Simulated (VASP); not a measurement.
# CdSe: elastic constants with RPBE

CdSe:

```
Cd Se
1.0
     4.06439    0.00000    0.00000
     2.03220    3.51987    0.00000
     2.03220    1.17329    3.31856
Cd Se
1 1
Direct
  0.00000 0.00000 0.00000
  0.50000 0.50000 0.50000
```

```json
{"Program": "VASP 6.6.1", "Task": "elastic constants", "Functional": "RPBE", "Potentials or basis": "VASP PAW PBE potentials, release 64 (Cd, Se)", "Cutoff": "600 eV", "k mesh": "6 × 6 × 6", "Occupations": "fermi-dirac, width 0.05 eV", "Spin": "collinear spin, zero start", "Starting moments": "[0.0, 0.0] μB", "Fixed moment": "0 μB", "Dipole correction": "no", "Ions in elastic constants": "relaxed", "Further INCAR settings": "ALGO = Normal; EDIFF = 1e-08; NBANDS = 20; IBRION = 6; POTIM = 0.015; NSW = 1; ISIF = 3"}
```

```
Net moment                                              : 0.00 μB per cell
Valence electrons inside the program's atomic spheres   : Cd 10.20; Se 3.84
Voigt bulk modulus                                      : 63 GPa
Highest phonon frequency at Γ, LO-TO splitting left out : 86 cm⁻¹
```

Phonon frequencies in cm⁻¹ (negative: imaginary):
```csv
q point,frequencies
"(0.000, 0.000, 0.000)",0 0 0 86 86 86
```

Elastic tensor in Voigt notation (GPa, in the Cartesian axes of the cell as first typed):
```
97 44 47 -5  0  0
44 97 47  5  0  0
47 47 93  0  0  0
-5  5  0 30  0  0
 0  0  0  0 30 -5
 0  0  0  0 -5 26
```

Clamped-ion elastic tensor (GPa):
```
97 44 47 -5  0  0
44 97 47  5  0  0
47 47 93  0  0  0
-5  5  0 30  0  0
 0  0  0  0 30 -5
 0  0  0  0 -5 26
```

It took 15 min on 1 thread of Intel(R) Xeon(R) Platinum 8259CL CPU @ 2.50GHz (Skylake/Cascade Lake) (shared host), peak memory 0.48 GiB.

Pressure term: the cell is under a pressure of 2.2 GPa, the mean of the first three numbers on the first "in kB" line of OUTCAR. VASP's IBRION = 6 tables leave the pressure out of the nine constants of the upper-left block (C11, C12, …, C33). This is a convention, and it matters only for a stressed cell: the moduli and the test of stability need the slopes of stress against strain, which include it. So 2.2 GPa was added to those nine, and the others, such as C44, are unchanged. That makes C11 97 GPa in place of 94, and the Voigt bulk modulus 63 GPa in place of 60.

Caveat: the cell is under stress, which shifts elastic constants; the PAW data sets were made with another functional, which shifts forces and pressure a little; the total moment is fixed, so each spin has its own Fermi level.
